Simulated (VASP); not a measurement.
# Zn (P6_3/mmc) in VASP: single point with LDA

Aim: the single point of Zn with LDA.

All numbers are computed with VASP 6.6.1; they aren't measurements. Logs are shortened: lines on timing, memory, paths and dates and some standing lists are left out, and cuts for length are marked.

### Step 1. The cell of the first run

It takes space group P6_3/mmc (No. 194, hexagonal). Conventional cell: a = 2.670 Å, b = 2.670 Å, c = 4.966 Å, α = 90.00°, β = 90.00°, γ = 120.00°. Zn (site symmetry -6m2) has 12 Zn at 2.67 to 2.92 Å within 3.5 Å.

### Step 2. Single point, LDA

File INCAR:

```
  PREC = Accurate
  ENCUT = 500
  EDIFF = 1E-6
  ISMEAR = -1
  SIGMA = 0.15
  LREAL = F
  LASPH = T
  NELM = 120
  ALGO = Normal
  ISIF = 2
  LWAVE = F
  LCHARG = F
  GGA = CA
  NBANDS = 19
  GGA_COMPAT = F
```

File KPOINTS:

```
Automatic mesh
0
Gamma
  13 13 6
```

File POSCAR:

```
Zn
1.0
    2.6700000000      0.0000000000      0.0000000000
   -1.3350000000      2.3122880000      0.0000000000
    0.0000000000      0.0000000000      4.9660000000
Zn
2
Direct
    0.3333333333      0.6666666667      0.2500000000
    0.6666666667      0.3333333333      0.7500000000
```

Potentials or basis: VASP PAW LDA potentials, release 64 (Zn).

Command:

```sh
cat potpaw_LDA.64/Zn/POTCAR > POTCAR
mpirun -np 1 vasp_std > vasp.out
```

OUTCAR:

```text
PREC = Accurate
   ENCUT = 500
   EDIFF = 1E-6
   ISMEAR = -1
   LREAL = F
   LASPH = T
   NELM = 120
   ISIF = 2
   GGA = CA

 ion  position               nearest neighbor table
   1  0.333  0.667  0.250-   2 2.92   2 2.92   2 2.92   2 2.92   2 2.92   2 2.92
   2  0.667  0.333  0.750-   1 2.92   1 2.92   1 2.92   1 2.92   1 2.92   1 2.92

  LATTYP: Found a hexagonal cell.
 ALAT       =     2.6700000000
 C/A-ratio  =     1.8599250936

  Lattice vectors:

 A1 = (   2.6700000000,   0.0000000000,   0.0000000000)
 A2 = (  -1.3350000000,   2.3122880000,   0.0000000000)
 A3 = (   0.0000000000,   0.0000000000,   4.9660000000)

Analysis of symmetry for initial positions (statically):
=====================================================================
 Subroutine PRICEL returns:
 Original cell was already a primitive cell.

 Routine SETGRP: Setting up the symmetry group for a
 hexagonal supercell.

 Subroutine GETGRP returns: Found 24 space group operations
 (whereof 12 operations were pure point group operations)
 out of a pool of 24 trial point group operations.

The static configuration has the point symmetry D_3d.
 The point group associated with its full space group is D_6h.

Analysis of symmetry for dynamics (positions and initial velocities):
=====================================================================
 Subroutine PRICEL returns:
 Original cell was already a primitive cell.

 Routine SETGRP: Setting up the symmetry group for a
 hexagonal supercell.

 Subroutine GETGRP returns: Found 24 space group operations
 (whereof 12 operations were pure point group operations)
 out of a pool of 24 trial point group operations.

The dynamic configuration has the point symmetry D_3d.
 The point group associated with its full space group is D_6h.

 Subroutine INISYM returns: Found 24 space group operations
 (whereof 12 operations are pure point group operations),
 and found     1 'primitive' translations

----------------------------------------------------------------------------------------

                                     Primitive cell

  volume of cell :      30.6591

  direct lattice vectors                    reciprocal lattice vectors
     2.670000000  0.000000000  0.000000000     0.374531835  0.216236040  0.000000000
    -1.335000000  2.312288000  0.000000000     0.000000000  0.432472080  0.000000000
     0.000000000  0.000000000  4.966000000     0.000000000  0.000000000  0.201369311

  length of vectors
     2.670000000  2.670000149  4.966000000     0.432472104  0.432472080  0.201369311

  position of ions in fractional coordinates (direct lattice)
     0.333333333  0.666666667  0.250000000
     0.666666667  0.333333333  0.750000000

  ion indices of the primitive-cell ions
   primitive index   ion index
                 1           1
                 2           2

----------------------------------------------------------------------------------------

 KPOINTS: Automatic mesh

Automatic generation of k-mesh.
 Grid dimensions read from file:
 generate k-points for:   13   13    6

 Generating k-lattice:

  Cartesian coordinates                     Fractional coordinates (reciprocal lattice)
     0.028810141  0.016633542  0.000000000     0.076923077  0.000000000  0.000000000
     0.000000000  0.033267083  0.000000000     0.000000000  0.076923077  0.000000000
     0.000000000  0.000000000  0.033561552     0.000000000  0.000000000  0.166666667

  Length of vectors
     0.033267085  0.033267083  0.033561552

  Shift w.r.t. Gamma in fractional coordinates (k-lattice)
     0.000000000  0.000000000  0.000000000

 Subroutine IBZKPT returns following result:
 ===========================================

 Found     84 irreducible k-points:

 Following reciprocal coordinates:
            Coordinates               Weight
  0.000000  0.000000  0.000000      1.000000
  0.076923  0.000000  0.000000      6.000000
  0.153846 -0.000000  0.000000      6.000000
  0.230769  0.000000  0.000000      6.000000
  0.307692 -0.000000  0.000000      6.000000
  0.384615 -0.000000  0.000000      6.000000
[... 16 lines left out ...]
  0.076923  0.000000  0.166667     12.000000
  0.153846 -0.000000  0.166667     12.000000
 [... further k-points ...]
   k-points           NKPTS =     84   k-points in BZ     NKDIM =     84   number of bands    NBANDS=     19
   number of dos      NEDOS =    301   number of ions     NIONS =      2
   total plane-waves  NPLWV =  14400
   dimension x,y,z NGX =    20 NGY =   20 NGZ =   36
   dimension x,y,z NGXF=    40 NGYF=   40 NGZF=   72
   ions per type =               2
   NGX,Y,Z   is equivalent  to a cutoff of  12.45, 12.45, 12.05 a.u.
   NGXF,Y,Z  is equivalent  to a cutoff of  24.91, 24.91, 24.10 a.u.
 SYSTEM =  unknown system
   PREC   = accura    normal or accurate (medium, high low for compatibility)
   ISTART =      0    job   : 0-new  1-cont  2-samecut
   ICHARG =      2    charge: 1-file 2-atom 10-const
   ISPIN  =      1    spin polarized calculation?
   LNONCOLLINEAR =      F non collinear calculations
   LSORBIT =      F    spin-orbit coupling
   LASPH  =      T    aspherical Exc in radial PAW
   ENCUT  =  500.0 eV  36.75 Ry    6.06 a.u.   4.87  4.87  9.05*2*pi/ulx,y,z
   NELM   =    120;   NELMIN=  2; NELMDL= -5     # of ELM steps
   EDIFF  = 0.1E-05   stopping-criterion for ELM
   LREAL  =      F    real-space projection
   EDIFFG = 0.1E-04   stopping-criterion for IOM
   NSW    =      0    number of steps for IOM
   IBRION =     -1    ionic relax: 0-MD 1-quasi-New 2-CG
   NFREE  =      0    steps in history (QN), initial steepest desc. (CG)
   ISIF   =      2    stress and relaxation
   ISYM   =      2    0-nonsym 1-usesym 2-fastsym
   POTIM  = 0.5000    time-step for ionic-motion
   TEBEG  =    0.0;   TEEND  =   0.0 temperature during run
   PSTRESS=    0.0 pullay stress
   NELECT =      24.0000    total number of electrons
   NUPDOWN=      -1.0000    fix difference up-down
   EMIN   =  10.00;   EMAX   =-10.00  energy-range for DOS
   EFERMI =   0.00;   METHOD = LEGACY
   ISMEAR =    -1;   SIGMA  =   0.15  broadening in eV -4-tet -1-fermi 0-gaus
   EFERMI_NEDOS =   21; number of points for ismear=-14 and -15
   IALGO  =     38    algorithm
   IMIX   =      4    mixing-type and parameters
     AMIX     =   0.40;   BMIX     =  1.00
     AMIX_MAG =   1.60;   BMIX_MAG =  1.00
  volume/ion in A,a.u.               =      15.33       103.45
  Fermi-wavevector in a.u.,A,eV,Ry     =   1.508778  2.851177 30.972443  2.276410
  Thomas-Fermi vector in A             =   2.619187
   LORBIT       =      0    0 simple, 1 ext, 2 COOP (PROOUT), +10 PAW based schemes
   GGA     = CA    functional components
   LHFCALC =     F    Hartree Fock is set to
   AEXX    =    0.0000 exact exchange contribution
   IVDW    =     0    specifies the selected vdW correction
   LEPSILON=     F    determine dielectric tensor
   LRPA    =     F    only Hartree local field effects (RPA)
 non-spin polarized calculation
  energy-cutoff  :      500.00
  volume of cell :       30.66
 maximum number of plane-waves:       793
 NGX is ok and might be reduce to    20

 number of electron      23.9999970 magnetization

 Free energy of the ion-electron system (eV)
  ---------------------------------------------------
  ext. energy  EPLUGINS =         0.00000000
  ---------------------------------------------------
  free energy    TOTEN  =        -3.67847474 eV

  energy without entropy =       -3.65181241  energy(sigma->0) =       -3.66514358

 E-fermi :   2.7656     XC(G=0): -11.8438

 val. band max:        2.7503931235   @ k =   0.3846  -0.0000   0.0000
 cond. band min:       2.8638354595   @ k =   0.3077   0.3077   0.5000
 fundamental gap:      0.1134423360
 Fermi energy:         2.7656429142

 k-point     1 :       0.0000    0.0000    0.0000
  band No.  band energies     occupation
      1      -7.5212      2.00000
      2      -5.8206      2.00000
      3      -5.1465      2.00000
      4      -4.9180      2.00000
      5      -4.9180      2.00000
      6      -4.8696      2.00000
[... 11 lines left out ...]
     18      21.7413      0.00000
     19      21.7413      0.00000

 k-point     2 :       0.0769    0.0000    0.0000
  band No.  band energies     occupation
      1      -7.3466      2.00000
      2      -5.7463      2.00000
      3      -5.1293      2.00000
      4      -4.9341      2.00000
      5      -4.8873      2.00000
      6      -4.8772      2.00000
[... 11 lines left out ...]
     18      20.8283      0.00000
     19      22.7519      0.00000

 k-point     3 :       0.1538   -0.0000    0.0000
  band No.  band energies     occupation
      1      -6.8384      2.00000
      2      -5.5661      2.00000
      3      -5.1008      2.00000
      4      -4.9664      2.00000
      5      -4.8916      2.00000
      6      -4.7624      2.00000
[... 11 lines left out ...]
     18      19.3900      0.00000
     19      20.6287      0.00000

 k-point     4 :       0.2308    0.0000    0.0000
  band No.  band energies     occupation
      1      -6.0972      2.00000
      2      -5.4369      2.00000
      3      -5.0458      2.00000
      4      -4.9701      2.00000
      5      -4.9677      2.00000
      6      -4.7327      2.00000
[... 11 lines left out ...]
     18      18.4095      0.00000
     19      18.7242      0.00000

 k-point     5 :       0.3077   -0.0000    0.0000
  band No.  band energies     occupation
      1      -5.6106      2.00000
      2      -5.4653      2.00000
      3      -5.1720      2.00000
      4      -4.9379      2.00000
      5      -4.7899      2.00000
      6      -4.7580      2.00000
[... 11 lines left out ...]
     18      17.7629      0.00000
     19      19.3973      0.00000
[... 334 lines left out ...]
      2      -5.1234      2.00000
      3      -5.0903      2.00000
      4      -4.9394      2.00000
      5      -4.9251      2.00000
      6      -4.8976      2.00000
[... 11 lines left out ...]
     18       9.8241      0.00000
     19      12.0002      0.00000

 k-point    22 :       0.0000    0.0000    0.1667
  band No.  band energies     occupation
      1      -7.3564      2.00000
      2      -5.8358      2.00000
      3      -5.1409      2.00000
      4      -4.9199      2.00000
      5      -4.9199      2.00000
      6      -4.8767      2.00000
[... 11 lines left out ...]
     18      21.7751      0.00000
     19      21.9631      0.00000

 k-point    23 :       0.0769    0.0000    0.1667
  band No.  band energies     occupation
      1      -7.1833      2.00000
      2      -5.7557      2.00000
      3      -5.1257      2.00000
      4      -4.9391      2.00000
      5      -4.8964      2.00000
      6      -4.8798      2.00000
[... 11 lines left out ...]
     18      21.3816      0.00000
     19      22.3506      0.00000

 k-point    24 :       0.1538   -0.0000    0.1667
  band No.  band energies     occupation
      1      -6.6825      2.00000
      2      -5.5619      2.00000
      3      -5.0971      2.00000
      4      -4.9815      2.00000
      5      -4.9176      2.00000
      6      -4.7684      2.00000
[... 11 lines left out ...]
     18      19.5198      0.00000
     19      21.1938      0.00000

 [... further k-points ...]

------------------------ aborting loop because EDIFF is reached ----------------------------------------

  FORCE on cell =-STRESS in cart. coord.  units (eV):
  Direction    XX          YY          ZZ          XY          YZ          ZX
  --------------------------------------------------------------------------------------
  -------------------------------------------------------------------------------------
  Total       -1.8838765     -1.8838767     -1.2653864     -0.0000000     -0.0000000      0.0000000
  in kB      -98.4471391    -98.4471537    -66.1262447     -0.0000000     -0.0000000      0.0000000
  external PRESSURE =     -87.6735125 kB  Pullay stress =       0.0000000 kB

 VOLUME and BASIS-vectors are now :
 -----------------------------------------------------------------------------
  energy-cutoff  :      500.00
  volume of cell :       30.66
      direct lattice vectors                 reciprocal lattice vectors
     2.670000000  0.000000000  0.000000000     0.374531835  0.216236040  0.000000000
    -1.335000000  2.312288000  0.000000000     0.000000000  0.432472080  0.000000000
     0.000000000  0.000000000  4.966000000     0.000000000  0.000000000  0.201369311

 POSITION                                       TOTAL-FORCE (eV/Angst)
 -----------------------------------------------------------------------------------
     -0.00000      1.54153      1.24150        -0.000000      0.000000      0.000000
      1.33500      0.77076      3.72450         0.000000      0.000000      0.000000
 -----------------------------------------------------------------------------------
    total drift:                               -0.000000      0.000000      0.000000

  FREE ENERGIE OF THE ION-ELECTRON SYSTEM (eV)
  ---------------------------------------------------
  free  energy   TOTEN  =        -3.6784747448 eV

  energy  without entropy=       -3.6518124127  energy(sigma->0) =       -3.66514358
```

Wall time 21 s (1 thread of Intel Xeon 8481C, shared host); peak memory 0.15 GiB.

Results:

```yaml
Free_energy: -3.6785 eV
Pressure: -8.8 GPa
Band_gap_on_the_k_mesh: zero (bands 12 and 13 overlap by 4.19 eV)
```

Caveat: the cell stands under tension.

The gap in the log of VASP goes by the Fermi energy; the results here count the filled bands.